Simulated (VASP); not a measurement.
Crystal: Tb3YPb.

```
CELL_PARAMETERS angstrom
5.07441 0.00000 0.00000
-2.53721 4.39457 0.00000
0.00000 0.00000 6.87443
ATOMIC_POSITIONS crystal
Tb 0.33333 0.66667 0.00000
Tb 0.33333 0.66667 0.50000
Tb 0.66667 0.33333 0.50000
Y 0.00000 0.00000 0.50000
Pb 0.00000 0.00000 0.00000
```

The cell was generated, and may not be a known phase.

```yaml
Program: VASP 6.6.1
Task: relaxation of cell and atoms
Functional: PBE
Potentials_or_basis: VASP PAW PBE potentials, release 64 (Tb_3, Y_sv, Pb_d), 4f in core
Cutoff: 500 eV
k_mesh: 4 × 4 × 3
Occupations: gaussian, width 0.2 eV
Spin: no spin polarisation
```

At the start: pressure 8.4 GPa; volume 30.66 Å³/atom.

How do energy, volume and symmetry change on relaxing?

Over 7 steps the energy falls by 416.9 meV/atom and the volume is 35.50 Å³/atom (+15.8 %); space group P-6m2 (No. 187, to 0.1 Å) before and after.

Step by step:
| step | energy change (eV) | largest force (eV/Å) | pressure (GPa) | volume (Å³) |
| --- | --- | --- | --- | --- |
| 1 | 0.0000 | 0.0000 | 8.37 | 153.30 |
| 2 | -2.0106 | 0.0000 | -1.65 | 189.10 |
| 3 | -2.0144 | 0.0000 | -1.30 | 186.55 |
| 4 | -2.0150 | 0.0000 | -1.39 | 187.22 |
| 5 | -2.0812 | 0.0000 | -0.40 | 179.88 |
| 6 | -2.0824 | 0.0000 | -0.24 | 178.83 |
| 7 | -2.0844 | 0.0000 | -0.02 | 177.51 |

Final structure:
```cif
data_structure
_symmetry_space_group_name_H-M 'P 1'
_symmetry_Int_Tables_number 1
_cell_length_a 5.7365
_cell_length_b 5.7365
_cell_length_c 6.2287
_cell_angle_alpha 90.000
_cell_angle_beta 90.000
_cell_angle_gamma 120.000
_cell_volume 177.51
loop_
_atom_site_label
_atom_site_type_symbol
_atom_site_fract_x
_atom_site_fract_y
_atom_site_fract_z
_atom_site_occupancy
Tb1 Tb 0.33333 0.66667 0.00000 1
Tb2 Tb 0.33333 0.66667 0.50000 1
Tb3 Tb 0.66667 0.33333 0.50000 1
Y1 Y 0.00000 0.00000 0.50000 1
Pb1 Pb 0.00000 0.00000 0.00000 1
```

Caveat: the volume moved by over 15 % at a fixed basis, so the end points are rough.

The PBE cell relaxation behind this (5 atoms in its input) took 6.8 min of wall time on one MPI rank of Intel Xeon 6975P-C (Granite Rapids). Launch command: `mpirun -np 1 vasp_std > vasp.out`. The host was shared with other jobs, which can slow a run.
